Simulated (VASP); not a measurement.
Write the native input for VASP 6.6.1 that does the following.

- Task: single point
- Functional: PBE
- Potentials or basis: VASP PAW PBE potentials, release 64 (Te)
- Cutoff: 520 eV
- k mesh: 7 × 7 × 5
- Occupations: gaussian, width 0.013 eV
- Spin: no spin polarisation
- Dipole correction: no
- Further INCAR settings: ALGO = Normal; EDIFF = 1e-06; NBANDS = 16

The structure of Te lies in POSCAR:

```
Te
1.0
    4.4540000000      0.0000000000      0.0000000000
   -2.2270000000      3.8572771485      0.0000000000
    0.0000000000      0.0000000000      5.9240000000
Te
3
Direct
    0.7310000000      0.7310000000      0.0000000000
    0.0000000000      0.2690000000      0.6666666667
    0.2690000000      0.0000000000      0.3333333333
```

One way to write it, as run:

INCAR

```
SYSTEM = Te
ALGO     = Normal         ! electronic algorithm
EDIFF    = 1E-6           ! SCF threshold, eV
ENCUT    = 520            ! plane-wave cutoff, eV
GGA      = PE             ! functional
ISIF     = 2              ! what is computed and relaxed
ISMEAR   = 0              ! smearing method
LASPH    = .True.         ! aspherical terms in the spheres
LCHARG   = .False.        ! write CHGCAR
LREAL    = .False.        ! projectors in reciprocal space
LWAVE    = .False.        ! write WAVECAR
NBANDS   = 16             ! bands
NELM     = 60             ! most SCF steps
PREC     = Accurate       ! precision mode
SIGMA    = 0.013000000000000001 ! smearing width, eV
```

KPOINTS

```
k-points
0
Gamma
  7 7 5
  0 0 0
```

Potentials or basis: VASP PAW PBE potentials, release 64 (Te).

Command:

```bash
$ cat potpaw_PBE.64/Te/POTCAR > POTCAR
$ mpirun -np 1 vasp_std > vasp.out
```

It gave:

- Pressure: 1.5 GPa
- Largest force: 0.160 eV/Å
- Band gap on the k mesh: 0.63 eV (least direct gap 0.78 eV)

Caveat: spin-orbit coupling is left out, which moves the levels of the heavy elements.

Run time: 21 s on 1 thread of AMD EPYC 9R45 96-Core Processor (Zen 5), with other jobs on the host, peak memory 0.21 GiB.
